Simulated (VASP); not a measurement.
# Ba32O31 (a cell with a defect) in VASP: single point with PBEsol

Aim: the single point of Ba32O31 (a cell with a defect) with PBEsol.

Program: VASP 6.6.1. These are calculated values, not measurements. Logs are shortened: lines on timing, memory, paths and dates and some standing lists are left out, and cuts for length are marked.

## (1) The cell of the first run

The cell holds a defect, 63 atoms: a = 10.981 Å, b = 10.981 Å, c = 10.981 Å, α = 90.00°, β = 90.00°, γ = 90.00°.

## (2) Single point, PBEsol, collinear spin

Contents of INCAR:

```
ALGO = Normal
EDIFF = 1E-6
ENCUT = 520
GGA = PS
GGA_COMPAT = F
ISIF = 2
ISMEAR = -1
ISPIN = 2
ISYM = -1
KPAR = 1
LASPH = T
LCHARG = F
LORBIT = 11
LREAL = Auto
LWAVE = F
MAGMOM = 0 0 0 0 0 0 0 0 0 0 0 0 0 0 0 0 0 0 0 0 0 0 0 0 0 0 0 0 0 0 0 0 0 0 0.333 0 0 0 0.333 0 0.333 0 0.333 0 0 0 0 0 0 0.333 0.333 0 0 0 0 0 0 0 0 0 0 0 0
NBANDS = 294
NELM = 200
PREC = Accurate
SIGMA = 0.05
```

Contents of KPOINTS:

```
explicit points
1
Reciprocal
  0.25000000   0.25000000   0.25000000 1
```

Contents of POSCAR:

```
Ba32O31
1.0
   10.9807560000      0.0000000000      0.0000000000
    0.0000000000     10.9807560000      0.0000000000
    0.0000000000      0.0000000000     10.9807560000
O Ba
31 32
Direct
    0.2503880000      0.0002410000      0.0000640000
    0.2505600000      0.0002460000      0.4999410000
    0.2501480000      0.5000410000      0.0002300000
    0.7504430000      0.0003900000      0.0003620000
    0.7503820000      0.0001300000      0.5003660000
    0.7502130000      0.5004210000      0.0004640000
    0.7499780000      0.5001580000      0.5005280000
    0.0008290000      0.2507460000      0.0014950000
    0.9993280000      0.2504830000      0.5017680000
    0.0007380000      0.7493440000      0.0000970000
    0.0026190000      0.7476740000      0.4999010000
    0.4995190000      0.2507630000      0.0003430000
    0.4964850000      0.2529040000      0.5003710000
    0.4994310000      0.7494230000      0.9995180000
    0.4997020000      0.7499300000      0.4991180000
    0.0008600000      0.0011260000      0.2509200000
    0.0010130000      0.9999120000      0.7495940000
    0.0008680000      0.5015570000      0.2512820000
    0.0026510000      0.4998880000      0.7483010000
    0.4995580000      0.9998080000      0.2509090000
    0.4996580000      0.9991060000      0.7496550000
    0.4979310000      0.4997400000      0.2521480000
    0.4997490000      0.4986700000      0.7492250000
    0.2522080000      0.2509030000      0.2512030000
    0.2503800000      0.2528690000      0.7482240000
    0.2500000000      0.7479730000      0.2532360000
    0.2489260000      0.7500140000      0.7503710000
    0.7516150000      0.2506520000      0.2505570000
    0.7502240000      0.2505920000      0.7492920000
    0.7501120000      0.7492910000      0.2511100000
    0.7494010000      0.7493100000      0.7497670000
    0.9989430000      0.0003330000      0.0003150000
    0.9971380000      0.0003590000      0.5001960000
    0.9970670000      0.5000840000      0.0004490000
    0.9875970000      0.5007930000      0.5005990000
    0.5016850000      0.9999070000      0.0001770000
    0.5035280000      0.9998710000      0.5002840000
    0.5035320000      0.5001370000      0.0000190000
    0.5123800000      0.4993420000      0.4998870000
    0.2502640000      0.2468240000      0.0004020000
    0.2512960000      0.2378840000      0.5009100000
    0.2503030000      0.7533160000      0.0002430000
    0.2496070000      0.7625990000      0.4995420000
    0.7505570000      0.2487080000      0.0005120000
    0.7501420000      0.2468420000      0.5003380000
    0.7501820000      0.7514580000      0.0001630000
    0.7501570000      0.7532880000      0.5003910000
    0.2502470000      0.0003820000      0.2470910000
    0.2502800000      0.0000570000      0.7534730000
    0.2506930000      0.5004740000      0.2378270000
    0.2497430000      0.4993180000      0.7626980000
    0.7503020000      0.0002010000      0.2489500000
    0.7501940000      0.9999570000      0.7516300000
    0.7501310000      0.5001230000      0.2470720000
    0.7501600000      0.5001600000      0.7534890000
    0.0007710000      0.2507320000      0.2511180000
    0.0001180000      0.2501760000      0.7499350000
    0.0001250000      0.7500600000      0.2501850000
    0.0005710000      0.7501630000      0.7503760000
    0.5000410000      0.2501110000      0.2500790000
    0.5004120000      0.2501740000      0.7505780000
    0.5002230000      0.7500900000      0.2505310000
    0.4994690000      0.7494860000      0.7495750000
```

Potentials or basis: VASP PAW PBE potentials, release 64 (O, Ba_sv).

Started as:

```sh
> cat potpaw_PBE.64/O/POTCAR potpaw_PBE.64/Ba_sv/POTCAR > POTCAR
> mpirun -np 4 vasp_std > vasp.out
```

OUTCAR:

```text
EDIFF = 1E-6
   ENCUT = 520
   GGA = PS
   ISIF = 2
   ISMEAR = -1
   ISPIN = 2
   ISYM = -1
   LASPH = T
   LORBIT = 11
   LREAL = Auto
   NELM = 200
   PREC = Accurate

 ion  position               nearest neighbor table
   1  0.250  0.000  0.000-  40 2.71  49 2.71  42 2.71  48 2.71  36 2.76  32 2.76
   2  0.251  0.000  0.500-  41 2.61  43 2.61  48 2.78  37 2.78  33 2.78  49 2.78
   3  0.250  0.500  0.000-  51 2.61  50 2.61  34 2.78  40 2.78  42 2.78  38 2.78
   4  0.750  0.000  0.000-  44 2.73  32 2.73  52 2.73  53 2.73  36 2.73  46 2.73
   5  0.750  0.000  0.500-  45 2.71  33 2.71  47 2.71  37 2.71  53 2.76  52 2.76
   6  0.750  0.500  0.000-  54 2.71  38 2.71  34 2.71  55 2.71  46 2.76  44 2.76
[... 75 lines left out ...]
  57  0.000  0.250  0.750-   9 2.73  19 2.74  29 2.74  17 2.75  25 2.75   8 2.76  51 3.88  33 3.88
                            45 3.88  55 3.88  44 3.88  53 3.88  32 3.88  35 3.88  49 3.88  34 3.89
  58  0.000  0.750  0.250-  18 2.73  11 2.74  26 2.74  30 2.75  10 2.75  16 2.76  43 3.88  34 3.88
                            54 3.88  52 3.88  46 3.88  35 3.88  42 3.88  32 3.88  47 3.88  33 3.88
  59  0.001  0.750  0.750-  27 2.73  10 2.74  17 2.74  19 2.75  11 2.75  31 2.76  35 3.88  42 3.88
                            49 3.88  32 3.88  53 3.88  34 3.88  46 3.88  43 3.88  51 3.88  33 3.89
  60  0.500  0.250  0.250-  24 2.72  22 2.74  12 2.74  20 2.75  13 2.75  28 2.76  39 3.88  40 3.88
                            48 3.88  41 3.88  50 3.88  44 3.88  38 3.88  36 3.88  54 3.88  52 3.88
  61  0.500  0.250  0.751-  23 2.73  12 2.74  29 2.74  25 2.75  13 2.75  21 2.76  41 3.88  38 3.88
                            55 3.88  36 3.88  45 3.88  40 3.88  53 3.88  44 3.88  51 3.88  39 3.88
  62  0.500  0.750  0.251-  15 2.73  20 2.74  30 2.74  26 2.75  22 2.75  14 2.76  50 3.88  37 3.88
                            47 3.88  54 3.88  43 3.88  36 3.88  52 3.88  42 3.88  48 3.88  46 3.88
  63  0.499  0.749  0.750-  21 2.74  31 2.74  14 2.74  15 2.75  27 2.75  23 2.75  37 3.88  49 3.88
                            38 3.88  42 3.88  47 3.88  55 3.88  39 3.88  51 3.88  43 3.88  36 3.89

IMPORTANT INFORMATION: All symmetrisations will be switched off!
NOSYMM: (Re-)initialisation of all symmetry stuff for point group C_1.

----------------------------------------------------------------------------------------

                                     Primitive cell

  volume of cell :    1324.0266

  direct lattice vectors                    reciprocal lattice vectors
    10.980756000  0.000000000  0.000000000     0.091068411  0.000000000  0.000000000
     0.000000000 10.980756000  0.000000000     0.000000000  0.091068411  0.000000000
     0.000000000  0.000000000 10.980756000     0.000000000  0.000000000  0.091068411

  length of vectors
    10.980756000 10.980756000 10.980756000     0.091068411  0.091068411  0.091068411

  position of ions in fractional coordinates (direct lattice)
     0.250388000  0.000241000  0.000064000
     0.250560000  0.000246000  0.499941000
     0.250148000  0.500041000  0.000230000
     0.750443000  0.000390000  0.000362000
     0.750382000  0.000130000  0.500366000
     0.750213000  0.500421000  0.000464000
[... 55 lines left out ...]
     0.500223000  0.750090000  0.250531000
     0.499469000  0.749486000  0.749575000

  ion indices of the primitive-cell ions
   primitive index   ion index
                 1           1
                 2           2
                 3           3
                 4           4
                 5           5
                 6           6
[... 55 lines left out ...]
                62          62
                63          63

----------------------------------------------------------------------------------------

 KPOINTS: explicit points

Read explicit list of k-points.

 Found      1 k-points:

 Following reciprocal coordinates:
            Coordinates               Weight
  0.250000  0.250000  0.250000      1.000000
   k-points           NKPTS =      1   k-points in BZ     NKDIM =      1   number of bands    NBANDS=    296
   number of dos      NEDOS =    301   number of ions     NIONS =     63
   total plane-waves  NPLWV = 592704
   dimension x,y,z NGX =    84 NGY =   84 NGZ =   84
   dimension x,y,z NGXF=   168 NGYF=  168 NGZF=  168
   ions per type =              31  32
   NGX,Y,Z   is equivalent  to a cutoff of  12.72, 12.72, 12.72 a.u.
   NGXF,Y,Z  is equivalent  to a cutoff of  25.43, 25.43, 25.43 a.u.
 SYSTEM =  unknown system
   PREC   = accura    normal or accurate (medium, high low for compatibility)
   ISTART =      0    job   : 0-new  1-cont  2-samecut
   ICHARG =      2    charge: 1-file 2-atom 10-const
   ISPIN  =      2    spin polarized calculation?
   LNONCOLLINEAR =      F non collinear calculations
   LSORBIT =      F    spin-orbit coupling
   LASPH  =      T    aspherical Exc in radial PAW
   ENCUT  =  520.0 eV  38.22 Ry    6.18 a.u.  20.42 20.42 20.42*2*pi/ulx,y,z
   NELM   =    200;   NELMIN=  2; NELMDL= -5     # of ELM steps
   EDIFF  = 0.1E-05   stopping-criterion for ELM
   LREAL  =      T    real-space projection
   EDIFFG = 0.1E-04   stopping-criterion for IOM
   NSW    =      0    number of steps for IOM
   IBRION =     -1    ionic relax: 0-MD 1-quasi-New 2-CG
   NFREE  =      0    steps in history (QN), initial steepest desc. (CG)
   ISIF   =      2    stress and relaxation
   ISYM   =     -1    0-nonsym 1-usesym 2-fastsym
   POTIM  = 0.5000    time-step for ionic-motion
   TEBEG  =    0.0;   TEEND  =   0.0 temperature during run
   PSTRESS=    0.0 pullay stress
   NELECT =     506.0000    total number of electrons
   NUPDOWN=      -1.0000    fix difference up-down
   EMIN   =  10.00;   EMAX   =-10.00  energy-range for DOS
   EFERMI =   0.00;   METHOD = LEGACY
   ISMEAR =    -1;   SIGMA  =   0.05  broadening in eV -4-tet -1-fermi 0-gaus
   EFERMI_NEDOS =   21; number of points for ismear=-14 and -15
   IALGO  =     38    algorithm
   IMIX   =      4    mixing-type and parameters
     AMIX     =   0.40;   BMIX     =  1.00
     AMIX_MAG =   1.60;   BMIX_MAG =  1.00
  volume/ion in A,a.u.               =      21.02       141.82
  Fermi-wavevector in a.u.,A,eV,Ry     =   1.188026  2.245044 19.203355  1.411407
  Thomas-Fermi vector in A             =   2.324165
   LORBIT       =     11    0 simple, 1 ext, 2 COOP (PROOUT), +10 PAW based schemes
   GGA     = PS    functional components
   LHFCALC =     F    Hartree Fock is set to
   AEXX    =    0.0000 exact exchange contribution
   IVDW    =     0    specifies the selected vdW correction
   LEPSILON=     F    determine dielectric tensor
   LRPA    =     F    only Hartree local field effects (RPA)
 spin polarized calculation
  energy-cutoff  :      520.00
  volume of cell :     1324.03
 maximum number of plane-waves:     35643
 NGX is ok and might be reduce to    84

 number of electron     506.0000046 magnetization       1.3129379

 Free energy of the ion-electron system (eV)
  ---------------------------------------------------
  ext. energy  EPLUGINS =         0.00000000
  ---------------------------------------------------
  free energy    TOTEN  =      -385.85476215 eV

  energy without entropy =     -385.72409995  energy(sigma->0) =     -385.78943105

 E-fermi :   4.0179     XC(G=0):  -9.9457

 val. band max:        3.5855158483   @ k =   0.2500   0.2500   0.2500
 cond. band min:       4.0599106375   @ k =   0.2500   0.2500   0.2500
 fundamental gap:      0.4743947892
 Fermi energy:         4.0178684844

 spin component 1

 k-point     1 :       0.2500    0.2500    0.2500
  band No.  band energies     occupation
      1     -23.9834      1.00000
      2     -23.9092      1.00000
      3     -23.9090      1.00000
      4     -23.8900      1.00000
      5     -23.8382      1.00000
      6     -23.8370      1.00000
[... 257 lines left out ...]
    264       5.4627      0.00000
    265       5.4706      0.00000
 Fermi energy:         4.0178684844

 spin component 2

 k-point     1 :       0.2500    0.2500    0.2500
  band No.  band energies     occupation
      1     -23.9674      1.00000
      2     -23.8921      1.00000
      3     -23.8918      1.00000
      4     -23.8710      1.00000
      5     -23.8252      1.00000
      6     -23.8131      1.00000
[... 257 lines left out ...]
    264       5.4841      0.00000
    265       5.4895      0.00000
 [bands above 265 left out]

------------------------ aborting loop because EDIFF is reached ----------------------------------------

  FORCE on cell =-STRESS in cart. coord.  units (eV):
  Direction    XX          YY          ZZ          XY          YZ          ZX
  --------------------------------------------------------------------------------------
  -------------------------------------------------------------------------------------
  Total       16.6747166     16.6656024     16.6495506      0.5113333      0.5167497      0.5168022
  in kB       20.1777307     20.1667018     20.1472778      0.6187539      0.6253082      0.6253717
  external PRESSURE =      20.1639034 kB  Pullay stress =       0.0000000 kB

 VOLUME and BASIS-vectors are now :
 -----------------------------------------------------------------------------
  energy-cutoff  :      520.00
  volume of cell :     1324.03
      direct lattice vectors                 reciprocal lattice vectors
    10.980756000  0.000000000  0.000000000     0.091068411  0.000000000  0.000000000
     0.000000000 10.980756000  0.000000000     0.000000000  0.091068411  0.000000000
     0.000000000  0.000000000 10.980756000     0.000000000  0.000000000  0.091068411

 POSITION                                       TOTAL-FORCE (eV/Angst)
 -----------------------------------------------------------------------------------
      2.74945      0.00265      0.00070        -0.002040     -0.003558      0.004651
      2.75134      0.00270      5.48973        -0.003626      0.002308      0.006492
      2.74681      5.49083      0.00253         0.002613      0.003472      0.001567
      8.24043      0.00428      0.00398        -0.001576     -0.002851      0.000211
      8.23976      0.00143      5.49440        -0.002364      0.001927     -0.001436
      8.23791      5.49500      0.00510        -0.000041     -0.004110     -0.001932
[... 55 lines left out ...]
      5.49283      8.23656      2.75102        -0.003873     -0.007139     -0.003078
      5.48455      8.22992      8.23090        -0.005871     -0.009586     -0.005937
 -----------------------------------------------------------------------------------
    total drift:                                0.022057      0.015255      0.025490

  FREE ENERGIE OF THE ION-ELECTRON SYSTEM (eV)
  ---------------------------------------------------
  free  energy   TOTEN  =      -385.8547621502 eV

  energy  without entropy=     -385.7240999488  energy(sigma->0) =     -385.78943105

 total charge

# of ion       s       p       d       tot
------------------------------------------
    1        1.556   3.375   0.000   4.931
    2        1.558   3.375   0.000   4.932
    3        1.558   3.375   0.000   4.932
    4        1.556   3.373   0.000   4.929
    5        1.556   3.375   0.000   4.931
    6        1.556   3.375   0.000   4.931
[... 55 lines left out ...]
   62        2.015   5.611   0.368   7.994
   63        2.015   5.610   0.367   7.992
--------------------------------------------------
tot        112.752 283.844  11.860 408.455

 magnetization (x)

# of ion       s       p       d       tot
------------------------------------------
    1       -0.000  -0.001   0.000  -0.001
    2        0.002   0.010   0.000   0.012
    3        0.002   0.010   0.000   0.012
    4       -0.000  -0.001   0.000  -0.001
    5       -0.000  -0.001   0.000  -0.001
    6       -0.000  -0.001   0.000  -0.001
[... 55 lines left out ...]
   62        0.000  -0.000   0.004   0.004
   63        0.000  -0.000   0.005   0.005
--------------------------------------------------
tot          0.051   0.044   0.261   0.356
```

Wall time 10 min (4 MPI ranks of Intel Xeon Platinum 8175M at 2.50GHz (Skylake/Cascade Lake), shared host); peak memory 0.66 GiB.

Results:

- Free energy: -385.8548 eV
- Pressure: 2.0 GPa
- Largest force: 0.110 eV/Å
- Net moment: 1.31 μB per cell
- Site moments: O -0.00, +0.01 (each value once); Ba +0.00, +0.01, +0.04 (each value once) μB
- Valence electrons inside the program's atomic spheres: O 4.93, 4.92 (each value once); Ba 7.99, 8.00 (each value once)

Forces on the atoms (eV/Å):
```
O   -0.002 -0.004  0.005
O   -0.004  0.002  0.006
O    0.003  0.003  0.002
O   -0.002 -0.003  0.000
O   -0.002  0.002 -0.001
O    0.000 -0.004 -0.002
O   -0.001 -0.001 -0.004
O   -0.002 -0.002 -0.013
O    0.025  0.009 -0.023
O    0.002  0.005  0.003
O   -0.029  0.029  0.012
O    0.002  0.000  0.001
O    0.054 -0.035  0.000
O    0.003  0.001  0.006
O   -0.008 -0.010  0.016
O    0.002 -0.007 -0.003
O    0.000  0.005  0.004
O    0.004 -0.029 -0.003
O   -0.024  0.004  0.014
O    0.005  0.003 -0.002
O    0.003  0.007 -0.001
O    0.022  0.008 -0.015
O   -0.004  0.022  0.004
O   -0.040  0.001  0.000
O   -0.005 -0.035  0.021
O    0.008  0.020 -0.038
O    0.022 -0.012 -0.012
O   -0.017 -0.001  0.007
O    0.002  0.002  0.009
O    0.000  0.005 -0.003
O    0.004  0.003  0.002
Ba   0.007 -0.002  0.005
Ba   0.013 -0.004  0.002
Ba   0.014 -0.001 -0.001
Ba   0.102 -0.028 -0.013
Ba  -0.010 -0.003 -0.002
Ba  -0.019  0.005  0.000
Ba  -0.020  0.001  0.005
Ba  -0.090  0.035  0.015
Ba  -0.005  0.020 -0.001
Ba  -0.054  0.092 -0.024
Ba  -0.003 -0.016  0.001
Ba   0.022 -0.098  0.032
Ba  -0.001  0.013 -0.003
Ba  -0.002  0.019 -0.006
Ba  -0.004 -0.006 -0.003
Ba  -0.001 -0.016 -0.001
Ba   0.000 -0.005  0.014
Ba   0.001  0.000 -0.018
Ba  -0.019 -0.012  0.099
Ba   0.018  0.037 -0.098
Ba   0.006  0.000  0.007
Ba   0.000 -0.005 -0.007
Ba   0.004 -0.001  0.019
Ba   0.002  0.000 -0.014
Ba   0.012  0.008  0.005
Ba   0.008  0.003  0.007
Ba   0.006  0.003  0.005
Ba  -0.005 -0.008 -0.007
Ba   0.012  0.002  0.007
Ba  -0.005 -0.005 -0.007
Ba  -0.004 -0.007 -0.003
Ba  -0.006 -0.010 -0.006
```

Stress tensor (GPa, compression positive):
```
2.02 0.06 0.06
0.06 2.02 0.06
0.06 0.06 2.01
```

Levels at points of the mesh, in eV from the Fermi level:
Spin up:
| k point | band 251 | band 252 | band 253 | band 254 | band 255 | band 256 |
| --- | --- | --- | --- | --- | --- | --- |
| (0.25, 0.25, 0.25) | -2.38 | -2.37 | -0.43 | 0.04 | 0.07 | 0.08 |
Spin down:
```tsv
k point	band 248	band 249	band 250	band 251	band 252	band 253	band 254	band 255	band 256	band 257
(0.25, 0.25, 0.25)	-2.51	-2.50	-2.38	-2.38	-2.37	0.09	0.11	0.11	0.59	0.59
```

Caveat: the PAW data sets were made with another functional, which shifts forces and pressure a little; spin-orbit coupling is left out, which moves the levels of the heavy elements.
